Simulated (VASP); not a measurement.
# Tc (Fm-3m) in VASP: a series of runs

The runs below take Tc through relaxation of cell and atoms, single point, with PBEsol.

Everything below comes from runs of VASP 6.6.1. Logs are shortened: lines on timing, memory, paths and dates and some standing lists are left out, and cuts for length are marked.

## Step 1: The cell of the first run

Symmetry: Fm-3m, No. 225, cubic system. Conventional cell: a = 3.836 Å, b = 3.836 Å, c = 3.836 Å, α = 90.00°, β = 90.00°, γ = 90.00°. Tc (site symmetry m-3m) has 12 Tc at 2.71 Å within 3.6 Å.

This isn't the form of Tc at room conditions, which is hcp.

## Step 2: Relaxation of cell and atoms, PBEsol

Input file INCAR:

```
SYSTEM = Tc
PREC = Accurate
ENCUT = 500
EDIFF = 1E-7
ISMEAR = 1
SIGMA = 0.05
LREAL = .False.
LASPH = .True.
NELM = 120
ALGO = Normal
ISIF = 3
LWAVE = .False.
LCHARG = .False.
GGA = PS
IBRION = 2
NSW = 80
EDIFFG = -0.01
GGA_COMPAT = .False.
NELMIN = 4
```

Input file KPOINTS:

```
regular mesh
0
Gamma
  5 5 5
  0 0 0
```

Input file POSCAR:

```
Tc
1.0
    3.8362573891      0.0000000000      0.0000000000
    0.0000000000      3.8362573891      0.0000000000
    0.0000000000      0.0000000000      3.8362573891
Tc
4
Direct
    0.0000000000      0.0000000000      0.0000000000
    0.0000000000      0.5000000000      0.5000000000
    0.5000000000      0.0000000000      0.5000000000
    0.5000000000      0.5000000000      0.0000000000
```

Potentials or basis: VASP PAW PBE potentials, release 64 (Tc_pv).

Launch:

```sh
> cat potpaw_PBE.64/Tc_pv/POTCAR > POTCAR
> mpirun -np 1 vasp_std > vasp.out
```

OUTCAR:

```text
SYSTEM = Tc
   PREC = Accurate
   ENCUT = 500
   EDIFF = 1E-7
   ISMEAR = 1
   LREAL = .False.
   LASPH = .True.
   NELM = 120
   ISIF = 3
   GGA = PS
   IBRION = 2
   NSW = 80
   EDIFFG = -0.01
   NELMIN = 4

 ion  position               nearest neighbor table
   1  0.000  0.000  0.000-   2 2.71   3 2.71   4 2.71   2 2.71   3 2.71   2 2.71   4 2.71   2 2.71
                             3 2.71   4 2.71   3 2.71   4 2.71
   2  0.000  0.500  0.500-   1 2.71   3 2.71   4 2.71   1 2.71   4 2.71   1 2.71   3 2.71   1 2.71
                             3 2.71   4 2.71   4 2.71   3 2.71
   3  0.500  0.000  0.500-   1 2.71   2 2.71   4 2.71   1 2.71   4 2.71   2 2.71   4 2.71   4 2.71
                             1 2.71   2 2.71   1 2.71   2 2.71
   4  0.500  0.500  0.000-   1 2.71   2 2.71   3 2.71   2 2.71   3 2.71   1 2.71   3 2.71   3 2.71
                             1 2.71   2 2.71   2 2.71   1 2.71

  LATTYP: Found a simple cubic cell.
 ALAT       =     3.8362573891

  Lattice vectors:

 A1 = (   3.8362573891,   0.0000000000,   0.0000000000)
 A2 = (   0.0000000000,   3.8362573891,   0.0000000000)
 A3 = (   0.0000000000,   0.0000000000,   3.8362573891)

Analysis of symmetry for initial positions (statically):
=====================================================================
 Subroutine PRICEL returns following result:

  LATTYP: Found a face centered cubic cell.
 ALAT       =     3.8362573891

  Lattice vectors:

 A1 = (   1.9181286946,  -1.9181286946,   0.0000000000)
 A2 = (   1.9181286946,   0.0000000000,   1.9181286945)
 A3 = (   0.0000000000,  -1.9181286946,   1.9181286946)

   4 primitive cells build up your supercell.

 Routine SETGRP: Setting up the symmetry group for a
 simple cubic supercell.

 Subroutine GETGRP returns: Found 48 space group operations
 (whereof 48 operations were pure point group operations)
 out of a pool of 48 trial point group operations.

The static configuration has the point symmetry O_h .

Analysis of symmetry for dynamics (positions and initial velocities):
=====================================================================
 Subroutine PRICEL returns following result:

  LATTYP: Found a face centered cubic cell.
 ALAT       =     3.8362573891

  Lattice vectors:

 A1 = (   1.9181286946,  -1.9181286946,   0.0000000000)
 A2 = (   1.9181286946,   0.0000000000,   1.9181286945)
 A3 = (   0.0000000000,  -1.9181286946,   1.9181286946)

   4 primitive cells build up your supercell.

 Routine SETGRP: Setting up the symmetry group for a
 simple cubic supercell.

 Subroutine GETGRP returns: Found 48 space group operations
 (whereof 48 operations were pure point group operations)
 out of a pool of 48 trial point group operations.

The dynamic configuration has the point symmetry O_h .

 Subroutine INISYM returns: Found 48 space group operations
 (whereof 48 operations are pure point group operations),
 and found     4 'primitive' translations

----------------------------------------------------------------------------------------

                                     Primitive cell

  volume of cell :      14.1144

  direct lattice vectors                    reciprocal lattice vectors
     1.918128695 -1.918128695  0.000000000     0.260670726 -0.260670726 -0.260670726
     1.918128695  0.000000000  1.918128695     0.260670726  0.260670726  0.260670726
     0.000000000 -1.918128695  1.918128695    -0.260670726 -0.260670726  0.260670726

  length of vectors
     2.712643614  2.712643614  2.712643614     0.451494942  0.451494942  0.451494942

  position of ions in fractional coordinates (direct lattice)
     0.000000000  0.000000000  0.000000000

  ion indices of the primitive-cell ions
   primitive index   ion index
                 1           1

----------------------------------------------------------------------------------------

 KPOINTS: regular mesh

Automatic generation of k-mesh.
 Grid dimensions read from file:
 generate k-points for:    5    5    5

 Generating k-lattice:

  Cartesian coordinates                     Fractional coordinates (reciprocal lattice)
     0.052134145  0.000000000  0.000000000     0.200000000  0.000000000  0.000000000
     0.000000000  0.052134145  0.000000000     0.000000000  0.200000000  0.000000000
     0.000000000  0.000000000  0.052134145     0.000000000  0.000000000  0.200000000

  Length of vectors
     0.052134145  0.052134145  0.052134145

  Shift w.r.t. Gamma in fractional coordinates (k-lattice)
     0.000000000  0.000000000  0.000000000

 Subroutine IBZKPT returns following result:
 ===========================================

 Found     10 irreducible k-points:

 Following reciprocal coordinates:
            Coordinates               Weight
  0.000000  0.000000  0.000000      1.000000
  0.200000  0.000000  0.000000      6.000000
  0.400000  0.000000  0.000000      6.000000
  0.200000  0.200000  0.000000     12.000000
  0.400000  0.200000  0.000000     24.000000
  0.400000  0.400000  0.000000     12.000000
  0.200000  0.200000  0.200000      8.000000
  0.400000  0.200000  0.200000     24.000000
  0.400000  0.400000  0.200000     24.000000
  0.400000  0.400000  0.400000      8.000000
   k-points           NKPTS =     10   k-points in BZ     NKDIM =     10   number of bands    NBANDS=     31
   number of dos      NEDOS =    301   number of ions     NIONS =      4
   total plane-waves  NPLWV =  21952
   dimension x,y,z NGX =    28 NGY =   28 NGZ =   28
   dimension x,y,z NGXF=    56 NGYF=   56 NGZF=   56
   ions per type =               4
   NGX,Y,Z   is equivalent  to a cutoff of  12.13, 12.13, 12.13 a.u.
   NGXF,Y,Z  is equivalent  to a cutoff of  24.27, 24.27, 24.27 a.u.
 SYSTEM =  Tc
   PREC   = accura    normal or accurate (medium, high low for compatibility)
   ISTART =      0    job   : 0-new  1-cont  2-samecut
   ICHARG =      2    charge: 1-file 2-atom 10-const
   ISPIN  =      1    spin polarized calculation?
   LNONCOLLINEAR =      F non collinear calculations
   LSORBIT =      F    spin-orbit coupling
   LASPH  =      T    aspherical Exc in radial PAW
   ENCUT  =  500.0 eV  36.75 Ry    6.06 a.u.   6.99  6.99  6.99*2*pi/ulx,y,z
   NELM   =    120;   NELMIN=  4; NELMDL= -5     # of ELM steps
   EDIFF  = 0.1E-06   stopping-criterion for ELM
   LREAL  =      F    real-space projection
   EDIFFG = -.1E-01   stopping-criterion for IOM
   NSW    =     80    number of steps for IOM
   IBRION =      2    ionic relax: 0-MD 1-quasi-New 2-CG
   NFREE  =      1    steps in history (QN), initial steepest desc. (CG)
   ISIF   =      3    stress and relaxation
   ISYM   =      2    0-nonsym 1-usesym 2-fastsym
   POTIM  = 0.5000    time-step for ionic-motion
   TEBEG  =    0.0;   TEEND  =   0.0 temperature during run
   PSTRESS=    0.0 pullay stress
   NELECT =      52.0000    total number of electrons
   NUPDOWN=      -1.0000    fix difference up-down
   EMIN   =  10.00;   EMAX   =-10.00  energy-range for DOS
   EFERMI =   0.00;   METHOD = LEGACY
   ISMEAR =     1;   SIGMA  =   0.05  broadening in eV -4-tet -1-fermi 0-gaus
   EFERMI_NEDOS =   21; number of points for ismear=-14 and -15
   IALGO  =     38    algorithm
   IMIX   =      4    mixing-type and parameters
     AMIX     =   0.40;   BMIX     =  1.00
     AMIX_MAG =   1.60;   BMIX_MAG =  1.00
  volume/ion in A,a.u.               =      14.11        95.25
  Fermi-wavevector in a.u.,A,eV,Ry     =   1.592826  3.010004 34.519248  2.537093
  Thomas-Fermi vector in A             =   2.691151
   LORBIT       =      0    0 simple, 1 ext, 2 COOP (PROOUT), +10 PAW based schemes
   GGA     = PS    functional components
   LHFCALC =     F    Hartree Fock is set to
   AEXX    =    0.0000 exact exchange contribution
   IVDW    =     0    specifies the selected vdW correction
   LEPSILON=     F    determine dielectric tensor
   LRPA    =     F    only Hartree local field effects (RPA)
 conjugate gradient relaxation of ions
 non-spin polarized calculation
 Methfessel and Paxton  Order N= 1 SIGMA  =   0.05
  energy-cutoff  :      500.00
  volume of cell :       56.46
 maximum number of plane-waves:      1445
 NGX is ok and might be reduce to    28

--------------------------------------- Ionic step        1  -------------------------------------------

 number of electron      51.9999985 magnetization

 Free energy of the ion-electron system (eV)
  ---------------------------------------------------
  ext. energy  EPLUGINS =         0.00000000
  ---------------------------------------------------
  free energy    TOTEN  =       -44.61280674 eV

  energy without entropy =      -44.61255966  energy(sigma->0) =      -44.61272438

------------------------ aborting loop because EDIFF is reached ----------------------------------------

  FORCE on cell =-STRESS in cart. coord.  units (eV):
  Direction    XX          YY          ZZ          XY          YZ          ZX
  --------------------------------------------------------------------------------------
  -------------------------------------------------------------------------------------
  Total       -0.2680029     -0.2680029     -0.2680029     -0.0000000      0.0000000     -0.0000000
  in kB       -7.6054838     -7.6054838     -7.6054838     -0.0000000      0.0000000     -0.0000000
  external PRESSURE =      -7.6054838 kB  Pullay stress =       0.0000000 kB
[... 61 lines left out ...]
  energy  without entropy=      -44.6091680575  energy(sigma->0) =      -44.60972456

--------------------------------------- Ionic step        3  -------------------------------------------

 number of electron      51.9999986 magnetization

 Free energy of the ion-electron system (eV)
  ---------------------------------------------------
  ext. energy  EPLUGINS =         0.00000000
  ---------------------------------------------------
  free energy    TOTEN  =       -44.61312339 eV

  energy without entropy =      -44.61274672  energy(sigma->0) =      -44.61299784

 E-fermi :  12.9530     XC(G=0): -14.0419

 val. band max:       12.9076508830   @ k =   0.4000   0.4000   0.4000
 cond. band min:      12.9535793895   @ k =   0.4000   0.2000   0.0000
 fundamental gap:      0.0459285065
 Fermi energy:        12.9529689138

 k-point     1 :       0.0000    0.0000    0.0000
  band No.  band energies     occupation
      1     -26.5585      2.00000
      2     -26.5585      2.00000
      3     -26.5585      2.00000
      4     -25.7775      2.00000
      5     -25.7775      2.00000
      6     -25.7775      2.00000
[... 360 lines left out ...]
  FREE ENERGIE OF THE ION-ELECTRON SYSTEM (eV)
  ---------------------------------------------------
  free  energy   TOTEN  =       -44.6131233947 eV

  energy  without entropy=      -44.6127467174  energy(sigma->0) =      -44.61299784

 reached required accuracy - stopping structural energy minimisation
```

Wall time 53 s (1 thread of Intel Xeon 8481C, shared host); peak memory 0.16 GiB.

What came out:

- Free energy: -44.6131 eV
- Relaxed volume: 14.08 Å³/atom
- Relaxed cell: a = 3.833 Å, b = 3.833 Å, c = 3.833 Å, α = 90.00°, β = 90.00°, γ = 90.00°
- Space group after relaxing (to 0.1 Å): Fm-3m (No. 225)
- Energy gained by relaxing: 0.1 meV/atom
- Ionic steps: 3
- Pressure after relaxing: 0.0 GPa
- Band gap on the k mesh: zero (bands 26 and 27 overlap by 3.77 eV)

Step by step:
```csv
step,energy change (eV),largest force (eV/Å),pressure (GPa),volume (Å³)
1,0.0000,0.0000,-0.76,56.46
2,0.0028,0.0000,2.44,55.91
3,-0.0003,0.0000,0.00,56.33
```

Final structure:
```xyz
4
Lattice="3.8333 0.0000 0.0000 0.0000 3.8333 0.0000 0.0000 0.0000 3.8333" Properties=species:S:1:pos:R:3 pbc="T T T"
Tc    0.0000    0.0000    0.0000
Tc    0.0000    1.9166    1.9166
Tc    1.9166    0.0000    1.9166
Tc    1.9166    1.9166    0.0000
```

Levels at points of the mesh, in eV from the Fermi level:
```tsv
k point	band 23	band 24	band 25	band 26	band 27	band 28
(0.00, 0.00, 0.00)	0.87	0.87	2.93	2.93	2.93	3.60
```

Caveat: the PAW data sets were made with another functional, which shifts forces and pressure a little.

## Step 3: Single point, PBEsol

Input file INCAR:

```
SYSTEM = Tc
PREC     = Accurate       ! precision mode
ENCUT    = 500            ! plane-wave cutoff, eV
EDIFF    = 1E-6           ! SCF threshold, eV
ISMEAR   = 1              ! smearing method
SIGMA    = 0.05           ! smearing width, eV
LREAL    = .FALSE.        ! projectors in reciprocal space
LASPH    = .TRUE.         ! aspherical terms in the spheres
NELM     = 120            ! most SCF steps
ALGO     = Normal         ! electronic algorithm
ISIF     = 2              ! what is computed and relaxed
LWAVE    = .FALSE.        ! write WAVECAR
LCHARG   = .FALSE.        ! write CHGCAR
GGA      = PS             ! functional
NBANDS   = 34             ! bands
GGA_COMPAT= .FALSE.
```

Input file KPOINTS:

```
Automatic mesh
0
G
  5 5 5
  0 0 0
```

POSCAR is that of step 2.

Potentials or basis: VASP PAW PBE potentials, release 64 (Tc_pv).

Launch:

```sh
> cat potpaw_PBE.64/Tc_pv/POTCAR > POTCAR
> mpirun -np 1 vasp_std > vasp.out
```

Run time: 16 s. Hardware: 1 thread of Intel Xeon 8481C, shared host; peak memory 0.15 GiB.

Results (log left out):

```yaml
Free_energy: -44.6128 eV
Pressure: -0.8 GPa
Band_gap_on_the_k_mesh: zero (bands 26 and 27 overlap by 3.75 eV)
```

Levels at points of the mesh, in eV from the Fermi level:
| k point | band 22 | band 23 | band 24 | band 25 | band 26 | band 27 | band 28 | band 29 |
| --- | --- | --- | --- | --- | --- | --- | --- | --- |
| (0.00, 0.00, 0.00) | -1.82 | 0.87 | 0.87 | 2.92 | 2.92 | 2.92 | 3.59 | 3.59 |

Caveat: the PAW data sets were made with another functional, which shifts forces and pressure a little.

[end of part 1 of 2]

The gap in the log of VASP goes by the Fermi energy; the results here count the filled bands.